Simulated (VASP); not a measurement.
# Zr3Si (P6mm) in VASP: single point with PBE

Aim: the single point of Zr3Si with PBE.

Program: VASP 6.6.1. These are calculated values, not measurements. Logs are shortened: lines on timing, memory, paths and dates and some standing lists are left out, and cuts for length are marked.

## Step 1: The cell of the first run

Symmetry: P6mm, No. 183, hexagonal system. The conventional cell has a = 3.887 Å, b = 3.887 Å, c = 5.328 Å, α = 90.00°, β = 90.00°, γ = 120.00°. Zr (site symmetry 6mm) has 1 Si at 1.93 Å within 2.6 Å. Within 3.0 Å of Zr (site symmetry 3m) lie 3 Zr at 2.24 Å and 3 Si at 2.40 Å. Within 2.6 Å of Si (site symmetry 6mm) lie 7 Zr at 1.93 to 2.40 Å.

## Step 2: Single point, PBE

Input file INCAR:

```
SYSTEM = Zr3Si
PREC     = Accurate       ! precision mode
ENCUT    = 520            ! plane-wave cutoff, eV
EDIFF    = 1E-6           ! SCF threshold, eV
ISMEAR   = 0              ! smearing method
SIGMA    = 0.1            ! smearing width, eV
LREAL    = .FALSE.        ! projectors in reciprocal space
LASPH    = .TRUE.         ! aspherical terms in the spheres
NELM     = 80             ! most SCF steps
ALGO     = Normal         ! electronic algorithm
ISIF     = 2              ! what is computed and relaxed
LWAVE    = .FALSE.        ! write WAVECAR
LCHARG   = .TRUE.         ! write CHGCAR
GGA      = PE             ! functional
LELF     = .TRUE.         ! ELF
LVHAR    = .TRUE.       
NBANDS   = 28             ! bands
```

Input file KPOINTS:

```
regular mesh
0
G
  6 6 4
  0 0 0
```

Input file POSCAR:

```
Zr3Si
1.0
    3.8865348900      0.0000000000      0.0000000000
   -1.9432674500      3.3658379500      0.0000000000
    0.0000000000      0.0000000000      5.3277325800
Zr Si
3 1
Direct
    0.0000000000      0.0000000000      0.6313300100
    0.3333333300      0.6666666700      0.1549651800
    0.6666666700      0.3333333300      0.1549651800
    0.0000000000      0.0000000000      0.9930718900
```

Potentials or basis: VASP PAW PBE potentials, release 64 (Zr_sv, Si).

The run is started by

```console
$ cat potpaw_PBE.64/Zr_sv/POTCAR potpaw_PBE.64/Si/POTCAR > POTCAR
$ mpirun -np 1 vasp_std > vasp.out
```

OUTCAR:

```text
SYSTEM = Zr3Si
   PREC = Accurate
   ENCUT = 520
   EDIFF = 1E-6
   ISMEAR = 0
   LREAL = .FALSE.
   LASPH = .TRUE.
   NELM = 80
   ISIF = 2
   GGA = PE

 ion  position               nearest neighbor table
   1  0.000  0.000  0.631-   4 1.93   3 3.39   2 3.39   3 3.39   2 3.39   3 3.39   2 3.39   4 3.40
                             2 3.58   3 3.58   2 3.58   3 3.58   3 3.58   2 3.58
   2  0.333  0.667  0.155-   3 2.24   3 2.24   3 2.24   4 2.40   4 2.40   4 2.40   1 3.39   1 3.39
                             1 3.39   1 3.58   1 3.58   1 3.58
   3  0.667  0.333  0.155-   2 2.24   2 2.24   2 2.24   4 2.40   4 2.40   4 2.40   1 3.39   1 3.39
                             1 3.39   1 3.58   1 3.58   1 3.58
   4  0.000  0.000  0.993-   1 1.93   2 2.40   3 2.40   3 2.40   2 2.40   3 2.40   2 2.40   1 3.40

  LATTYP: Found a hexagonal cell.
 ALAT       =     3.8865348900
 C/A-ratio  =     1.3708181531

  Lattice vectors:

 A1 = (   3.8865348900,   0.0000000000,   0.0000000000)
 A2 = (  -1.9432674500,   3.3658379500,   0.0000000000)
 A3 = (   0.0000000000,   0.0000000000,   5.3277325800)

Analysis of symmetry for initial positions (statically):
=====================================================================
 Subroutine PRICEL returns:
 Original cell was already a primitive cell.

 Routine SETGRP: Setting up the symmetry group for a
 hexagonal supercell.

 Subroutine GETGRP returns: Found 12 space group operations
 (whereof 12 operations were pure point group operations)
 out of a pool of 24 trial point group operations.

The static configuration has the point symmetry C_6v.

Analysis of symmetry for dynamics (positions and initial velocities):
=====================================================================
 Subroutine PRICEL returns:
 Original cell was already a primitive cell.

 Routine SETGRP: Setting up the symmetry group for a
 hexagonal supercell.

 Subroutine GETGRP returns: Found 12 space group operations
 (whereof 12 operations were pure point group operations)
 out of a pool of 24 trial point group operations.

The dynamic configuration has the point symmetry C_6v.

 Subroutine INISYM returns: Found 12 space group operations
 (whereof 12 operations are pure point group operations),
 and found     1 'primitive' translations

----------------------------------------------------------------------------------------

                                     Primitive cell

  volume of cell :      69.6944

  direct lattice vectors                    reciprocal lattice vectors
     3.886534890  0.000000000  0.000000000     0.257298604  0.148551418  0.000000000
    -1.943267450  3.365837950  0.000000000     0.000000000  0.297102836  0.000000000
     0.000000000  0.000000000  5.327732580     0.000000000  0.000000000  0.187697108

  length of vectors
     3.886534890  3.886534895  5.327732580     0.297102836  0.297102836  0.187697108

  position of ions in fractional coordinates (direct lattice)
     0.000000000  0.000000000  0.631330010
     0.333333330  0.666666670  0.154965180
     0.666666670  0.333333330  0.154965180
     0.000000000  0.000000000  0.993071890

  ion indices of the primitive-cell ions
   primitive index   ion index
                 1           1
                 2           2
                 3           3
                 4           4

----------------------------------------------------------------------------------------

 KPOINTS: regular mesh

Automatic generation of k-mesh.
 Grid dimensions read from file:
 generate k-points for:    6    6    4

 Generating k-lattice:

  Cartesian coordinates                     Fractional coordinates (reciprocal lattice)
     0.042883101  0.024758570  0.000000000     0.166666667  0.000000000  0.000000000
     0.000000000  0.049517139  0.000000000     0.000000000  0.166666667  0.000000000
     0.000000000  0.000000000  0.046924277     0.000000000  0.000000000  0.250000000

  Length of vectors
     0.049517139  0.049517139  0.046924277

  Shift w.r.t. Gamma in fractional coordinates (k-lattice)
     0.000000000  0.000000000  0.000000000

 Subroutine IBZKPT returns following result:
 ===========================================

 Found     21 irreducible k-points:

 Following reciprocal coordinates:
            Coordinates               Weight
  0.000000  0.000000  0.000000      1.000000
  0.166667  0.000000  0.000000      6.000000
  0.333333  0.000000  0.000000      6.000000
  0.500000  0.000000  0.000000      3.000000
  0.166667  0.166667  0.000000      6.000000
  0.333333  0.166667  0.000000     12.000000
[... 13 lines left out ...]
  0.333333  0.166667  0.500000     12.000000
  0.333333  0.333333  0.500000      2.000000
   k-points           NKPTS =     21   k-points in BZ     NKDIM =     21   number of bands    NBANDS=     28
   number of dos      NEDOS =    301   number of ions     NIONS =      4
   total plane-waves  NPLWV =  36000
   dimension x,y,z NGX =    30 NGY =   30 NGZ =   40
   dimension x,y,z NGXF=    60 NGYF=   60 NGZF=   80
   ions per type =               3   1
   NGX,Y,Z   is equivalent  to a cutoff of  12.83, 12.83, 12.48 a.u.
   NGXF,Y,Z  is equivalent  to a cutoff of  25.66, 25.66, 24.96 a.u.
 SYSTEM =  Zr3Si
   PREC   = accura    normal or accurate (medium, high low for compatibility)
   ISTART =      0    job   : 0-new  1-cont  2-samecut
   ICHARG =      2    charge: 1-file 2-atom 10-const
   ISPIN  =      1    spin polarized calculation?
   LNONCOLLINEAR =      F non collinear calculations
   LSORBIT =      F    spin-orbit coupling
   LASPH  =      T    aspherical Exc in radial PAW
   ENCUT  =  520.0 eV  38.22 Ry    6.18 a.u.   7.23  7.23  9.91*2*pi/ulx,y,z
   NELM   =     80;   NELMIN=  2; NELMDL= -5     # of ELM steps
   EDIFF  = 0.1E-05   stopping-criterion for ELM
   LREAL  =      F    real-space projection
   EDIFFG = 0.1E-04   stopping-criterion for IOM
   NSW    =      0    number of steps for IOM
   IBRION =     -1    ionic relax: 0-MD 1-quasi-New 2-CG
   NFREE  =      0    steps in history (QN), initial steepest desc. (CG)
   ISIF   =      2    stress and relaxation
   ISYM   =      2    0-nonsym 1-usesym 2-fastsym
   POTIM  = 0.5000    time-step for ionic-motion
   TEBEG  =    0.0;   TEEND  =   0.0 temperature during run
   PSTRESS=    0.0 pullay stress
   NELECT =      40.0000    total number of electrons
   NUPDOWN=      -1.0000    fix difference up-down
   EMIN   =  10.00;   EMAX   =-10.00  energy-range for DOS
   EFERMI =   0.00;   METHOD = LEGACY
   ISMEAR =     0;   SIGMA  =   0.10  broadening in eV -4-tet -1-fermi 0-gaus
   EFERMI_NEDOS =   21; number of points for ismear=-14 and -15
   IALGO  =     38    algorithm
   IMIX   =      4    mixing-type and parameters
     AMIX     =   0.40;   BMIX     =  1.00
     AMIX_MAG =   1.60;   BMIX_MAG =  1.00
  volume/ion in A,a.u.               =      17.42       117.58
  Fermi-wavevector in a.u.,A,eV,Ry     =   1.360490  2.570954 25.183482  1.850934
  Thomas-Fermi vector in A             =   2.487148
   LORBIT       =      0    0 simple, 1 ext, 2 COOP (PROOUT), +10 PAW based schemes
   GGA     = PE    functional components
   LHFCALC =     F    Hartree Fock is set to
   AEXX    =    0.0000 exact exchange contribution
   IVDW    =     0    specifies the selected vdW correction
   LEPSILON=     F    determine dielectric tensor
   LRPA    =     F    only Hartree local field effects (RPA)
 non-spin polarized calculation
 Gauss-broadening in eV      SIGMA  =   0.10
  energy-cutoff  :      520.00
  volume of cell :       69.69
 maximum number of plane-waves:      1904
 NGX is ok and might be reduce to    30
   NGX = 15   NGY = 15   NGZ = 19

 number of electron      40.0000000 magnetization

 Free energy of the ion-electron system (eV)
  ---------------------------------------------------
  ext. energy  EPLUGINS =         0.00000000
  ---------------------------------------------------
  free energy    TOTEN  =       -19.95989895 eV

  energy without entropy =      -19.93602110  energy(sigma->0) =      -19.94796002

 E-fermi :  10.4944     XC(G=0): -11.6269

 val. band max:       10.4704337467   @ k =   0.3333   0.1667   0.0000
 cond. band min:      10.4948860871   @ k =   0.3333   0.1667   0.5000
 fundamental gap:      0.0244523404
 Fermi energy:        10.4943640554

 k-point     1 :       0.0000    0.0000    0.0000
  band No.  band energies     occupation
      1     -38.5498      2.00000
      2     -38.0956      2.00000
      3     -36.0633      2.00000
      4     -18.2926      2.00000
      5     -18.2926      2.00000
      6     -16.9293      2.00000
[... 20 lines left out ...]
     27      15.3715      0.00000
     28      15.7680      0.00000

 k-point     2 :       0.1667    0.0000    0.0000
  band No.  band energies     occupation
      1     -38.4259      2.00000
      2     -38.0935      2.00000
      3     -36.2401      2.00000
      4     -18.4279      2.00000
      5     -18.0772      2.00000
      6     -16.8933      2.00000
[... 20 lines left out ...]
     27      15.4629      0.00000
     28      15.8320      0.00000

 k-point     3 :       0.3333    0.0000    0.0000
  band No.  band energies     occupation
      1     -38.1170      2.00000
      2     -38.0682      2.00000
      3     -36.6736      2.00000
      4     -18.6662      2.00000
      5     -17.6231      2.00000
      6     -16.8288      2.00000
[... 20 lines left out ...]
     27      14.8207      0.00000
     28      16.0334      0.00000

 k-point     4 :       0.5000    0.0000    0.0000
  band No.  band energies     occupation
      1     -38.0927      2.00000
      2     -37.8138      2.00000
      3     -37.0008      2.00000
      4     -18.7730      2.00000
      5     -17.3792      2.00000
      6     -16.8007      2.00000
[... 20 lines left out ...]
     27      15.2040      0.00000
     28      15.6837      0.00000

 k-point     5 :       0.1667    0.1667    0.0000
  band No.  band energies     occupation
      1     -38.1977      2.00000
      2     -38.0871      2.00000
      3     -36.5495      2.00000
      4     -18.6783      2.00000
      5     -17.6294      2.00000
      6     -16.8445      2.00000
[... 20 lines left out ...]
     27      14.9996      0.00000
     28      15.6234      0.00000

 k-point     6 :       0.3333    0.1667    0.0000
  band No.  band energies     occupation
      1     -38.0932      2.00000
      2     -37.8141      2.00000
      3     -36.9999      2.00000
      4     -18.9218      2.00000
      5     -17.0170      2.00000
      6     -16.8028      2.00000
[... 370 lines left out ...]
      5     -17.4529      2.00000
      6     -16.7153      2.00000
[... 20 lines left out ...]
     27      15.6852      0.00000
     28      15.7720      0.00000

 k-point    19 :       0.1667    0.1667    0.5000
  band No.  band energies     occupation
      1     -38.1899      2.00000
      2     -38.0949      2.00000
      3     -36.5495      2.00000
      4     -18.6829      2.00000
      5     -17.6260      2.00000
      6     -16.8048      2.00000
[... 20 lines left out ...]
     27      15.1671      0.00000
     28      15.6648      0.00000

 k-point    20 :       0.3333    0.1667    0.5000
  band No.  band energies     occupation
      1     -38.0924      2.00000
      2     -37.8146      2.00000
      3     -37.0000      2.00000
      4     -18.9322      2.00000
      5     -17.0557      2.00000
      6     -16.7393      2.00000
[... 20 lines left out ...]
     27      15.2067      0.00000
     28      15.7520      0.00000

 k-point    21 :       0.3333    0.3333    0.5000
  band No.  band energies     occupation
      1     -38.0915      2.00000
      2     -37.4196      2.00000
      3     -37.4196      2.00000
      4     -19.1043      2.00000
      5     -16.7714      2.00000
      6     -16.0812      2.00000
[... 20 lines left out ...]
     27      15.2385      0.00000
     28      15.4514      0.00000

------------------------ aborting loop because EDIFF is reached ----------------------------------------

  FORCE on cell =-STRESS in cart. coord.  units (eV):
  Direction    XX          YY          ZZ          XY          YZ          ZX
  --------------------------------------------------------------------------------------
  -------------------------------------------------------------------------------------
  Total       34.9709218     34.9709219     31.7769489     -0.0000001     -0.0000000      0.0000000
  in kB      803.9322881    803.9322893    730.5073448     -0.0000012     -0.0000000      0.0000000
  external PRESSURE =     779.4573074 kB  Pullay stress =       0.0000000 kB

 VOLUME and BASIS-vectors are now :
 -----------------------------------------------------------------------------
  energy-cutoff  :      520.00
  volume of cell :       69.69
      direct lattice vectors                 reciprocal lattice vectors
     3.886534890  0.000000000  0.000000000     0.257298604  0.148551418  0.000000000
    -1.943267450  3.365837950  0.000000000     0.000000000  0.297102836  0.000000000
     0.000000000  0.000000000  5.327732580     0.000000000  0.000000000  0.187697108

 POSITION                                       TOTAL-FORCE (eV/Angst)
 -----------------------------------------------------------------------------------
      0.00000      0.00000      3.36356         0.000000     -0.000000    -16.038779
     -0.00000      2.24389      0.82561        -0.000000      0.000000      1.937157
      1.94327      1.12195      0.82561         0.000000     -0.000000      1.937157
      0.00000      0.00000      5.29082         0.000000     -0.000000     12.164465
 -----------------------------------------------------------------------------------
    total drift:                                0.000000      0.000000     -0.000112

  FREE ENERGIE OF THE ION-ELECTRON SYSTEM (eV)
  ---------------------------------------------------
  free  energy   TOTEN  =       -19.9598989465 eV

  energy  without entropy=      -19.9360210998  energy(sigma->0) =      -19.94796002
```

Run time: 30 s. Hardware: 1 thread of Intel Xeon 6975P-C (Granite Rapids), shared host; peak memory 0.19 GiB.

What came out:

| Quantity | Value |
| --- | --- |
| Free energy | -19.9599 eV |
| Pressure | 77.9 GPa |
| Largest force | 16.039 eV/Å |
| Band gap on the k mesh | zero (band 20 reaches 10.97 eV, above the bottom of band 21 at 10.47 eV) |

Forces on the atoms (eV/Å):
```
Zr    0.000   0.000 -16.039
Zr    0.000   0.000   1.937
Zr    0.000   0.000   1.937
Si    0.000   0.000  12.164
```

Caveat: forces of over 1 eV/Å act on the atoms, so gaps and moduli don't describe the material at rest.
